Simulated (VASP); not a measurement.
# V4Cu3AgO12 (Im-3) in VASP: single point with PBE

Aim: the single point of V4Cu3AgO12 with PBE.

All numbers are computed with VASP 6.6.1; they aren't measurements. Logs are shortened: lines on timing, memory, paths and dates and some standing lists are left out, and cuts for length are marked.

**1. The cell of the first run**

It takes space group Im-3 (No. 204, cubic). Conventional cell: a = 7.279 Å, b = 7.279 Å, c = 7.279 Å, α = 90.00°, β = 90.00°, γ = 90.00°. Within 2.5 Å of V (site symmetry -3) lie 6 O at 1.92 Å. Within 2.7 Å of Cu (site symmetry mmm) lie 8 O at 1.97 to 2.68 Å. Ag (site symmetry m-3) has 12 O at 2.61 Å and 8 V at 3.15 Å within 3.4 Å. O (site symmetry m) has 2 V at 1.92 Å and 1 Cu at 1.97 Å within 2.5 Å.

**2. Single point, PBE**

INCAR reads:

```
  PREC = Accurate
  ENCUT = 600
  EDIFF = 1E-6
  ISMEAR = -1
  SIGMA = 0.05
  LREAL = False
  LASPH = True
  NELM = 120
  ALGO = Normal
  ISIF = 2
  LWAVE = False
  LCHARG = False
  GGA = PE
  NBANDS = 100
  GGA_COMPAT = False
```

KPOINTS reads:

```
Automatic mesh
0
Gamma
  7 7 7
```

POSCAR reads:

```
V4Cu3AgO12
1.0
   -3.6395200000      3.6395200000      3.6395200000
    3.6395200000     -3.6395200000      3.6395200000
    3.6395200000      3.6395200000     -3.6395200000
V Cu Ag O
4 3 1 12
Direct
    0.5000000000      0.5000000000      0.5000000000
    0.0000000000      0.0000000000      0.5000000000
    0.5000000000      0.0000000000      0.0000000000
    0.0000000000      0.5000000000      0.0000000000
    0.0000000000      0.5000000000      0.5000000000
    0.5000000000      0.0000000000      0.5000000000
    0.5000000000      0.5000000000      0.0000000000
    0.0000000000      0.0000000000      0.0000000000
    0.1876625140      0.3050834869      0.4927460009
    0.8123374860      0.6949165131      0.5072539991
    0.8123374860      0.3050834869      0.1174209729
    0.1876625140      0.6949165131      0.8825790271
    0.4927460009      0.1876625140      0.3050834869
    0.5072539991      0.8123374860      0.6949165131
    0.1174209729      0.8123374860      0.3050834869
    0.8825790271      0.1876625140      0.6949165131
    0.3050834869      0.4927460009      0.1876625140
    0.6949165131      0.5072539991      0.8123374860
    0.3050834869      0.1174209729      0.8123374860
    0.6949165131      0.8825790271      0.1876625140
```

Potentials or basis: VASP PAW PBE potentials, release 64 (V_sv, Cu, Ag, O).

The run is started by

```bash
cat potpaw_PBE.64/V_sv/POTCAR potpaw_PBE.64/Cu/POTCAR potpaw_PBE.64/Ag/POTCAR potpaw_PBE.64/O/POTCAR > POTCAR
mpirun -np 1 vasp_std > vasp.out
```

OUTCAR:

```text
PREC = Accurate
   ENCUT = 600
   EDIFF = 1E-6
   ISMEAR = -1
   LREAL = False
   LASPH = True
   NELM = 120
   ISIF = 2
   GGA = PE

 ion  position               nearest neighbor table
   1  0.500  0.500  0.500-   9 1.92  10 1.92  13 1.92  14 1.92  17 1.92  18 1.92   8 3.15   8 3.15

   2  0.000  0.000  0.500-  15 1.92  16 1.92  19 1.92  20 1.92   9 1.92  10 1.92   8 3.15   8 3.15

   3  0.500  0.000  0.000-  11 1.92  12 1.92  19 1.92  20 1.92  13 1.92  14 1.92   8 3.15   8 3.15

   4  0.000  0.500  0.000-  11 1.92  12 1.92  15 1.92  16 1.92  17 1.92  18 1.92   8 3.15   8 3.15

   5  0.000  0.500  0.500-  11 1.97  12 1.97   9 1.97  10 1.97
   6  0.500  0.000  0.500-  15 1.97  16 1.97  13 1.97  14 1.97
   7  0.500  0.500  0.000-  19 1.97  20 1.97  17 1.97  18 1.97
   8  0.000  0.000  0.000-   9 2.61  10 2.61  13 2.61  14 2.61  17 2.61  18 2.61  15 2.61  16 2.61
                            11 2.61  12 2.61  19 2.61  20 2.61   1 3.15   2 3.15   3 3.15   4 3.15
   9  0.188  0.305  0.493-   1 1.92   2 1.92   5 1.97   8 2.61
  10  0.812  0.695  0.507-   1 1.92   2 1.92   5 1.97   8 2.61
  11  0.812  0.305  0.117-   3 1.92   4 1.92   5 1.97   8 2.61
  12  0.188  0.695  0.883-   3 1.92   4 1.92   5 1.97   8 2.61
  13  0.493  0.188  0.305-   1 1.92   3 1.92   6 1.97   8 2.61
  14  0.507  0.812  0.695-   1 1.92   3 1.92   6 1.97   8 2.61
  15  0.117  0.812  0.305-   2 1.92   4 1.92   6 1.97   8 2.61
  16  0.883  0.188  0.695-   2 1.92   4 1.92   6 1.97   8 2.61
  17  0.305  0.493  0.188-   1 1.92   4 1.92   7 1.97   8 2.61
  18  0.695  0.507  0.812-   1 1.92   4 1.92   7 1.97   8 2.61
  19  0.305  0.117  0.812-   2 1.92   3 1.92   7 1.97   8 2.61
  20  0.695  0.883  0.188-   2 1.92   3 1.92   7 1.97   8 2.61

  LATTYP: Found a body centered cubic cell.
 ALAT       =     7.2790400000

  Lattice vectors:

 A1 = (  -3.6395200000,   3.6395200000,   3.6395200000)
 A2 = (   3.6395200000,  -3.6395200000,   3.6395200000)
 A3 = (   3.6395200000,   3.6395200000,  -3.6395200000)

Analysis of symmetry for initial positions (statically):
=====================================================================
 Subroutine PRICEL returns:
 Original cell was already a primitive cell.

 Routine SETGRP: Setting up the symmetry group for a
 body centered cubic supercell.

 Subroutine GETGRP returns: Found 24 space group operations
 (whereof 24 operations were pure point group operations)
 out of a pool of 48 trial point group operations.

The static configuration has the point symmetry T_h .

Analysis of symmetry for dynamics (positions and initial velocities):
=====================================================================
 Subroutine PRICEL returns:
 Original cell was already a primitive cell.

 Routine SETGRP: Setting up the symmetry group for a
 body centered cubic supercell.

 Subroutine GETGRP returns: Found 24 space group operations
 (whereof 24 operations were pure point group operations)
 out of a pool of 48 trial point group operations.

The dynamic configuration has the point symmetry T_h .

 Subroutine INISYM returns: Found 24 space group operations
 (whereof 24 operations are pure point group operations),
 and found     1 'primitive' translations

----------------------------------------------------------------------------------------

                                     Primitive cell

  volume of cell :     192.8379

  direct lattice vectors                    reciprocal lattice vectors
    -3.639520000  3.639520000  3.639520000     0.000000000  0.137380754  0.137380754
     3.639520000 -3.639520000  3.639520000     0.137380754  0.000000000  0.137380754
     3.639520000  3.639520000 -3.639520000     0.137380754  0.137380754  0.000000000

  length of vectors
     6.303833555  6.303833555  6.303833555     0.194285725  0.194285725  0.194285725

  position of ions in fractional coordinates (direct lattice)
     0.500000000  0.500000000  0.500000000
     0.000000000  0.000000000  0.500000000
     0.500000000  0.000000000  0.000000000
     0.000000000  0.500000000  0.000000000
     0.000000000  0.500000000  0.500000000
     0.500000000  0.000000000  0.500000000
[... 12 lines left out ...]
     0.305083487  0.117420973  0.812337486
     0.694916513  0.882579027  0.187662514

  ion indices of the primitive-cell ions
   primitive index   ion index
                 1           1
                 2           2
                 3           3
                 4           4
                 5           5
                 6           6
[... 12 lines left out ...]
                19          19
                20          20

----------------------------------------------------------------------------------------

 KPOINTS: Automatic mesh

Automatic generation of k-mesh.
 Grid dimensions read from file:
 generate k-points for:    7    7    7

 Generating k-lattice:

  Cartesian coordinates                     Fractional coordinates (reciprocal lattice)
     0.000000000  0.019625822  0.019625822     0.142857143  0.000000000  0.000000000
     0.019625822  0.000000000  0.019625822     0.000000000  0.142857143  0.000000000
     0.019625822  0.019625822  0.000000000     0.000000000  0.000000000  0.142857143

  Length of vectors
     0.027755104  0.027755104  0.027755104

  Shift w.r.t. Gamma in fractional coordinates (k-lattice)
     0.000000000  0.000000000  0.000000000

 Subroutine IBZKPT returns following result:
 ===========================================

 Found     24 irreducible k-points:

 Following reciprocal coordinates:
            Coordinates               Weight
  0.000000  0.000000  0.000000      1.000000
  0.142857  0.000000  0.000000     12.000000
  0.285714  0.000000  0.000000     12.000000
  0.428571  0.000000  0.000000     12.000000
  0.142857  0.142857  0.000000     24.000000
  0.285714  0.142857 -0.000000     24.000000
[... 16 lines left out ...]
 -0.428571 -0.428571  0.285714      8.000000
 -0.428571  0.428571  0.428571      6.000000
   k-points           NKPTS =     24   k-points in BZ     NKDIM =     24   number of bands    NBANDS=    100
   number of dos      NEDOS =    301   number of ions     NIONS =     20
   total plane-waves  NPLWV = 125000
   dimension x,y,z NGX =    50 NGY =   50 NGZ =   50
   dimension x,y,z NGXF=   100 NGYF=  100 NGZF=  100
   ions per type =               4   3   1  12
   NGX,Y,Z   is equivalent  to a cutoff of  13.19, 13.19, 13.19 a.u.
   NGXF,Y,Z  is equivalent  to a cutoff of  26.37, 26.37, 26.37 a.u.
 SYSTEM =  unknown system
   PREC   = accura    normal or accurate (medium, high low for compatibility)
   ISTART =      0    job   : 0-new  1-cont  2-samecut
   ICHARG =      2    charge: 1-file 2-atom 10-const
   ISPIN  =      1    spin polarized calculation?
   LNONCOLLINEAR =      F non collinear calculations
   LSORBIT =      F    spin-orbit coupling
   LASPH  =      T    aspherical Exc in radial PAW
   ENCUT  =  600.0 eV  44.10 Ry    6.64 a.u.  12.59 12.59 12.59*2*pi/ulx,y,z
   NELM   =    120;   NELMIN=  2; NELMDL= -5     # of ELM steps
   EDIFF  = 0.1E-05   stopping-criterion for ELM
   LREAL  =      F    real-space projection
   EDIFFG = 0.1E-04   stopping-criterion for IOM
   NSW    =      0    number of steps for IOM
   IBRION =     -1    ionic relax: 0-MD 1-quasi-New 2-CG
   NFREE  =      0    steps in history (QN), initial steepest desc. (CG)
   ISIF   =      2    stress and relaxation
   ISYM   =      2    0-nonsym 1-usesym 2-fastsym
   POTIM  = 0.5000    time-step for ionic-motion
   TEBEG  =    0.0;   TEEND  =   0.0 temperature during run
   PSTRESS=    0.0 pullay stress
   NELECT =     168.0000    total number of electrons
   NUPDOWN=      -1.0000    fix difference up-down
   EMIN   =  10.00;   EMAX   =-10.00  energy-range for DOS
   EFERMI =   0.00;   METHOD = LEGACY
   ISMEAR =    -1;   SIGMA  =   0.05  broadening in eV -4-tet -1-fermi 0-gaus
   EFERMI_NEDOS =   21; number of points for ismear=-14 and -15
   IALGO  =     38    algorithm
   IMIX   =      4    mixing-type and parameters
     AMIX     =   0.40;   BMIX     =  1.00
     AMIX_MAG =   1.60;   BMIX_MAG =  1.00
  volume/ion in A,a.u.               =       9.64        65.07
  Fermi-wavevector in a.u.,A,eV,Ry     =   1.563557  2.954695 33.262321  2.444712
  Thomas-Fermi vector in A             =   2.666311
   LORBIT       =      0    0 simple, 1 ext, 2 COOP (PROOUT), +10 PAW based schemes
   GGA     = PE    functional components
   LHFCALC =     F    Hartree Fock is set to
   AEXX    =    0.0000 exact exchange contribution
   IVDW    =     0    specifies the selected vdW correction
   LEPSILON=     F    determine dielectric tensor
   LRPA    =     F    only Hartree local field effects (RPA)
 non-spin polarized calculation
  energy-cutoff  :      600.00
  volume of cell :      192.84
 maximum number of plane-waves:      6471
   NGX = 25   NGY = 25   NGZ = 25

 number of electron     168.0000058 magnetization

 Free energy of the ion-electron system (eV)
  ---------------------------------------------------
  ext. energy  EPLUGINS =         0.00000000
  ---------------------------------------------------
  free energy    TOTEN  =      -141.88450733 eV

  energy without entropy =     -141.82718516  energy(sigma->0) =     -141.85584624

 E-fermi :   6.6002     XC(G=0): -12.2499

 val. band max:        6.5887362046   @ k =   0.1429  -0.1429   0.2857
 cond. band min:       6.6005150886   @ k =  -0.2857   0.2857   0.1429
 fundamental gap:      0.0117788839
 Fermi energy:         6.6002446448

 k-point     1 :       0.0000    0.0000    0.0000
  band No.  band energies     occupation
      1     -59.0648      2.00000
      2     -59.0617      2.00000
      3     -59.0617      2.00000
      4     -59.0617      2.00000
      5     -32.9681      2.00000
      6     -32.9681      2.00000
[... 88 lines left out ...]
     95       8.0555      0.00000
     96       8.3043      0.00000

 k-point     2 :       0.1429    0.0000    0.0000
  band No.  band energies     occupation
      1     -59.0647      2.00000
      2     -59.0618      2.00000
      3     -59.0617      2.00000
      4     -59.0617      2.00000
      5     -32.9677      2.00000
      6     -32.9676      2.00000
[... 2266 lines left out ...]
     95       8.1043      0.00000
     96       8.1173      0.00000
 [bands above 96 left out]

------------------------ aborting loop because EDIFF is reached ----------------------------------------

  FORCE on cell =-STRESS in cart. coord.  units (eV):
  Direction    XX          YY          ZZ          XY          YZ          ZX
  --------------------------------------------------------------------------------------
  -------------------------------------------------------------------------------------
  Total        3.8421547      3.8421547      3.8421547      0.0000000      0.0000000      0.0000000
  in kB       31.9222213     31.9222213     31.9222213      0.0000000      0.0000000      0.0000000
  external PRESSURE =      31.9222213 kB  Pullay stress =       0.0000000 kB

 VOLUME and BASIS-vectors are now :
 -----------------------------------------------------------------------------
  energy-cutoff  :      600.00
  volume of cell :      192.84
      direct lattice vectors                 reciprocal lattice vectors
    -3.639520000  3.639520000  3.639520000     0.000000000  0.137380754  0.137380754
     3.639520000 -3.639520000  3.639520000     0.137380754  0.000000000  0.137380754
     3.639520000  3.639520000 -3.639520000     0.137380754  0.137380754  0.000000000

 POSITION                                       TOTAL-FORCE (eV/Angst)
 -----------------------------------------------------------------------------------
      1.81976      1.81976      1.81976         0.000000     -0.000000     -0.000000
      1.81976      1.81976     -1.81976         0.000000     -0.000000     -0.000000
     -1.81976      1.81976      1.81976         0.000000     -0.000000     -0.000000
      1.81976     -1.81976      1.81976         0.000000     -0.000000     -0.000000
      3.63952      0.00000      0.00000         0.000000     -0.000000     -0.000000
      0.00000      3.63952      0.00000         0.000000     -0.000000     -0.000000
[... 12 lines left out ...]
      2.27352      3.63952     -1.41881        -0.011755      0.000000     -0.019103
      1.36600      0.00000      5.05833         0.011755     -0.000000      0.019103
 -----------------------------------------------------------------------------------
    total drift:                                0.000000      0.000000     -0.000000

  FREE ENERGIE OF THE ION-ELECTRON SYSTEM (eV)
  ---------------------------------------------------
  free  energy   TOTEN  =      -141.8845073298 eV

  energy  without entropy=     -141.8271851596  energy(sigma->0) =     -141.85584624
```

It took 14 min on 1 thread of AMD EPYC 9R45 (Zen 5), shared host; peak memory 0.61 GiB.

Results:

- Free energy: -141.8845 eV
- Pressure: 3.2 GPa
- Largest force: 0.022 eV/Å
- Band gap on the k mesh: zero (bands 84 and 85 overlap by 0.23 eV)

Forces on the atoms (eV/Å):
```
V    0.000  0.000  0.000
V    0.000  0.000  0.000
V    0.000  0.000  0.000
V    0.000  0.000  0.000
Cu   0.000  0.000  0.000
Cu   0.000  0.000  0.000
Cu   0.000  0.000  0.000
Ag   0.000  0.000  0.000
O   -0.019  0.012  0.000
O    0.019 -0.012  0.000
O   -0.019 -0.012  0.000
O    0.019  0.012  0.000
O    0.000 -0.019  0.012
O    0.000  0.019 -0.012
O    0.000 -0.019 -0.012
O    0.000  0.019  0.012
O    0.012  0.000 -0.019
O   -0.012  0.000  0.019
O   -0.012  0.000 -0.019
O    0.012  0.000  0.019
```

Caveat: the cell stands under pressure; the run has no spin polarisation; semilocal functionals often make such compounds metallic where correlation or magnetic order opens a gap, which also shifts bond lengths.
